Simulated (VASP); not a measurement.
# GaN in VASP: further runs, part 2 of 2

VASP 6.6.1. Earlier steps stand in the parts before.

## 3. Single point, PBE+D3(BJ) (layers slid over each other)

The input, INCAR:

```
SYSTEM = GaN
PREC = Accurate
ENCUT = 520
EDIFF = 1E-6
ISMEAR = 0
SIGMA = 0.05
LREAL = .FALSE.
LASPH = .TRUE.
NELM = 120
ALGO = Normal
ISIF = 2
LWAVE = .FALSE.
LCHARG = .TRUE.
LDIPOL = .TRUE.
IDIPOL = 3
DIPOL = 0.5 0.5 0.374
GGA = PE
IVDW = 12
LELF = .TRUE.
LVHAR = .TRUE.
LVACPOTAV = .TRUE.
NBANDS = 26
GGA_COMPAT = .FALSE.
NELMDL = -8
```

The input, KPOINTS:

```
Automatic mesh
0
G
  9 9 1
  0 0 0
```

The input, POSCAR:

```
GaN
1.0
    3.2065728721      0.0000000000      0.0000000000
   -1.6032864360      2.7769735663      0.0000000000
    0.0000000000      0.0000000000     17.5000000000
Ga N
2 2
Direct
    0.3333333333      0.6666666667      0.2571428571
    0.3333333333      0.8333333333      0.4914285714
    0.6666666667      0.3333333333      0.2571428571
    0.6666666667      0.5000000000      0.4914285714
```

Potentials or basis: VASP PAW PBE potentials, release 64 (Ga_d, N).

Command:

```sh
$ cat potpaw_PBE.64/Ga_d/POTCAR potpaw_PBE.64/N/POTCAR > POTCAR
$ mpirun -np 1 vasp_std > vasp.out
```

OUTCAR:

```text
SYSTEM = GaN
   PREC = Accurate
   ENCUT = 520
   EDIFF = 1E-6
   ISMEAR = 0
   LREAL = .FALSE.
   LASPH = .TRUE.
   NELM = 120
   ISIF = 2
   GGA = PE
   IVDW = 12
   NELMDL = -8
 IVDW          = 12

 ion  position               nearest neighbor table
   1  0.333  0.667  0.257-   3 1.85   3 1.85   3 1.85
   2  0.333  0.833  0.491-   4 1.85   4 1.85   4 1.85
   3  0.667  0.333  0.257-   1 1.85   1 1.85   1 1.85
   4  0.667  0.500  0.491-   2 1.85   2 1.85   2 1.85

  LATTYP: Found a hexagonal cell.
 ALAT       =     3.2065728721
 C/A-ratio  =     5.4575400897

  Lattice vectors:

 A1 = (   3.2065728721,   0.0000000000,   0.0000000000)
 A2 = (  -1.6032864360,   2.7769735663,   0.0000000000)
 A3 = (   0.0000000000,   0.0000000000,  17.5000000000)

Analysis of symmetry for initial positions (statically):
=====================================================================
 Subroutine PRICEL returns:
 Original cell was already a primitive cell.

 Routine SETGRP: Setting up the symmetry group for a
 hexagonal supercell.

 Subroutine GETGRP returns: Found  2 space group operations
 (whereof  1 operations were pure point group operations)
 out of a pool of 24 trial point group operations.

The static configuration has the point symmetry C_1 .
 The point group associated with its full space group is C_2 .

Analysis of symmetry for dynamics (positions and initial velocities):
=====================================================================
 Subroutine PRICEL returns:
 Original cell was already a primitive cell.

 Routine SETGRP: Setting up the symmetry group for a
 hexagonal supercell.

 Subroutine GETGRP returns: Found  2 space group operations
 (whereof  1 operations were pure point group operations)
 out of a pool of 24 trial point group operations.

The dynamic configuration has the point symmetry C_1 .
 The point group associated with its full space group is C_2 .

 Subroutine INISYM returns: Found  2 space group operations
 (whereof  1 operations are pure point group operations),
 and found     1 'primitive' translations

----------------------------------------------------------------------------------------

                                     Primitive cell

  volume of cell :     155.8299

  direct lattice vectors                    reciprocal lattice vectors
     3.206572872  0.000000000  0.000000000     0.311859434  0.180052128  0.000000000
    -1.603286436  2.776973566  0.000000000     0.000000000  0.360104256  0.000000000
     0.000000000  0.000000000 17.500000000     0.000000000  0.000000000  0.057142857

  length of vectors
     3.206572872  3.206572872 17.500000000     0.360104256  0.360104256  0.057142857

  position of ions in fractional coordinates (direct lattice)
     0.333333333  0.666666667  0.257142857
     0.333333333  0.833333333  0.491428571
     0.666666667  0.333333333  0.257142857
     0.666666667  0.500000000  0.491428571

  ion indices of the primitive-cell ions
   primitive index   ion index
                 1           1
                 2           2
                 3           3
                 4           4

----------------------------------------------------------------------------------------

 KPOINTS: Automatic mesh

Automatic generation of k-mesh.
 Grid dimensions read from file:
 generate k-points for:    9    9    1

 Generating k-lattice:

  Cartesian coordinates                     Fractional coordinates (reciprocal lattice)
     0.034651048  0.020005792  0.000000000     0.111111111 -0.000000000  0.000000000
     0.000000000  0.040011584  0.000000000     0.000000000  0.111111111  0.000000000
     0.000000000  0.000000000  0.057142857     0.000000000  0.000000000  1.000000000

  Length of vectors
     0.040011584  0.040011584  0.057142857

  Shift w.r.t. Gamma in fractional coordinates (k-lattice)
     0.000000000  0.000000000  0.000000000

 Subroutine IBZKPT returns following result:
 ===========================================

 Found     25 irreducible k-points:

 Following reciprocal coordinates:
            Coordinates               Weight
  0.000000  0.000000  0.000000      1.000000
  0.111111  0.000000  0.000000      2.000000
  0.000000  0.111111  0.000000      4.000000
  0.222222  0.000000  0.000000      2.000000
  0.000000  0.222222  0.000000      4.000000
  0.333333  0.000000  0.000000      2.000000
[... 16 lines left out ...]
 -0.222222 -0.444444  0.000000      4.000000
  0.444444  0.333333  0.000000      4.000000
   k-points           NKPTS =     25   k-points in BZ     NKDIM =     25   number of bands    NBANDS=     26
   number of dos      NEDOS =    301   number of ions     NIONS =      4
   total plane-waves  NPLWV =  80640
   dimension x,y,z NGX =    24 NGY =   24 NGZ =  140
   dimension x,y,z NGXF=    48 NGYF=   48 NGZF=  280
   ions per type =               2   2
   NGX,Y,Z   is equivalent  to a cutoff of  12.44, 12.44, 13.30 a.u.
   NGXF,Y,Z  is equivalent  to a cutoff of  24.89, 24.89, 26.60 a.u.
 SYSTEM =  GaN
   PREC   = accura    normal or accurate (medium, high low for compatibility)
   ISTART =      0    job   : 0-new  1-cont  2-samecut
   ICHARG =      2    charge: 1-file 2-atom 10-const
   ISPIN  =      1    spin polarized calculation?
   LNONCOLLINEAR =      F non collinear calculations
   LSORBIT =      F    spin-orbit coupling
   LASPH  =      T    aspherical Exc in radial PAW
   ENCUT  =  520.0 eV  38.22 Ry    6.18 a.u.   5.96  5.96 32.54*2*pi/ulx,y,z
   NELM   =    120;   NELMIN=  2; NELMDL= -8     # of ELM steps
   EDIFF  = 0.1E-05   stopping-criterion for ELM
   LREAL  =      F    real-space projection
[... 7 lines left out ...]
   TEBEG  =    0.0;   TEEND  =   0.0 temperature during run
   PSTRESS=    0.0 pullay stress
   NELECT =      36.0000    total number of electrons
   NUPDOWN=      -1.0000    fix difference up-down
   EMIN   =  10.00;   EMAX   =-10.00  energy-range for DOS
   EFERMI =   0.00;   METHOD = LEGACY
   ISMEAR =     0;   SIGMA  =   0.05  broadening in eV -4-tet -1-fermi 0-gaus
   EFERMI_NEDOS =   21; number of points for ismear=-14 and -15
   IALGO  =     38    algorithm
   IMIX   =      4    mixing-type and parameters
     AMIX     =   0.40;   BMIX     =  1.00
     AMIX_MAG =   1.60;   BMIX_MAG =  1.00
  volume/ion in A,a.u.               =      38.96       262.90
  Fermi-wavevector in a.u.,A,eV,Ry     =   1.004520  1.898268 13.729107  1.009061
  Thomas-Fermi vector in A             =   2.137141
   LORBIT       =      0    0 simple, 1 ext, 2 COOP (PROOUT), +10 PAW based schemes
   GGA     = PE    functional components
   LHFCALC =     F    Hartree Fock is set to
   AEXX    =    0.0000 exact exchange contribution
   IVDW    =    12    specifies the selected vdW correction
   LEPSILON=     F    determine dielectric tensor
   LRPA    =     F    only Hartree local field effects (RPA)
 non-spin polarized calculation
 Gauss-broadening in eV      SIGMA  =   0.05
  energy-cutoff  :      520.00
  volume of cell :      155.83
 maximum number of plane-waves:      4254
   NGX = 11   NGY = 11   NGZ = 65

 dipolmoment           0.000000      0.000000      0.000052 electrons x Angstroem

 number of electron      35.9999985 magnetization

 dipolmoment           0.000000      0.000000     -0.000005 electrons x Angstroem

 Free energy of the ion-electron system (eV)
  ---------------------------------------------------
  ext. energy  EPLUGINS =         0.00000000
  ---------------------------------------------------
  free energy    TOTEN  =       -22.90346019 eV

  energy without entropy =      -22.90346019  energy(sigma->0) =      -22.90346019

 E-fermi :  -1.9369     XC(G=0):  -4.5563

 val. band max:       -2.1929940444   @ k =   0.3333   0.3333   0.0000
 cond. band min:      -0.4287584588   @ k =   0.0000   0.0000   0.0000
 fundamental gap:      1.7642355856
 Fermi energy:        -1.9368821717

 k-point     1 :       0.0000    0.0000    0.0000
  band No.  band energies     occupation
      1     -17.5888      2.00000
      2     -17.5724      2.00000
      3     -15.6557      2.00000
      4     -15.6556      2.00000
      5     -15.6555      2.00000
      6     -15.6554      2.00000
[... 685 lines left out ...]
     25       6.7094      0.00000
     26       7.5975      0.00000

 [... further k-points ...]

------------------------ aborting loop because EDIFF is reached ----------------------------------------

 Edisp (eV)   -0.47278

 E8    (eV) :    -0.1957

  FORCE on cell =-STRESS in cart. coord.  units (eV):
  Direction    XX          YY          ZZ          XY          YZ          ZX
  --------------------------------------------------------------------------------------
  -------------------------------------------------------------------------------------
  Total      -0.25070    -0.23562    -0.20567    -0.01306     0.09012    -0.05203
  in kB      -2.57757    -2.42252    -2.11462    -0.13428     0.92653    -0.53493
  external pressure =       -2.37 kB  Pullay stress =        0.00 kB

 VOLUME and BASIS-vectors are now :
 -----------------------------------------------------------------------------
  energy-cutoff  :      520.00
  volume of cell :      155.83
      direct lattice vectors                 reciprocal lattice vectors
     3.206572872  0.000000000  0.000000000     0.311859434  0.180052128  0.000000000
    -1.603286436  2.776973566  0.000000000     0.000000000  0.360104256  0.000000000
     0.000000000  0.000000000 17.500000000     0.000000000  0.000000000  0.057142857

 POSITION                                       TOTAL-FORCE (eV/Angst)
 -----------------------------------------------------------------------------------
     -0.00000      1.85132      4.50000         0.005597     -0.003600      0.052736
     -0.26721      2.31414      8.60000        -0.000319      0.006648     -0.052736
      1.60329      0.92566      4.50000         0.007024     -0.018262     -0.010325
      1.33607      1.38849      8.60000        -0.012303      0.015214      0.010325
 -----------------------------------------------------------------------------------
    total drift:                                0.000017     -0.000005     -0.000215

  FREE ENERGIE OF THE ION-ELECTRON SYSTEM (eV)
  ---------------------------------------------------
  free  energy   TOTEN  =       -23.3762418225 eV

  energy  without entropy=      -23.3762418225  energy(sigma->0) =      -23.37624182

 vacuum level on the upper side and lower side of the slab         3.003         3.003
```

It took 4.9 min on 1 thread of Intel Xeon 8259CL, shared host; peak memory 0.31 GiB.

Results:

* Free energy: -23.3762 eV
* Largest force: 0.053 eV/Å
* Band gap on the k mesh: 1.76 eV (least direct gap 2.16 eV)
* Dispersion energy per atom: -0.118 eV

Forces on the atoms (eV/Å):
```
Ga   0.006 -0.004  0.053
Ga   0.000  0.007 -0.053
N    0.007 -0.018 -0.010
N   -0.012  0.015  0.010
```

Caveat: the cell differs from its parent crystal (layers slid over each other).
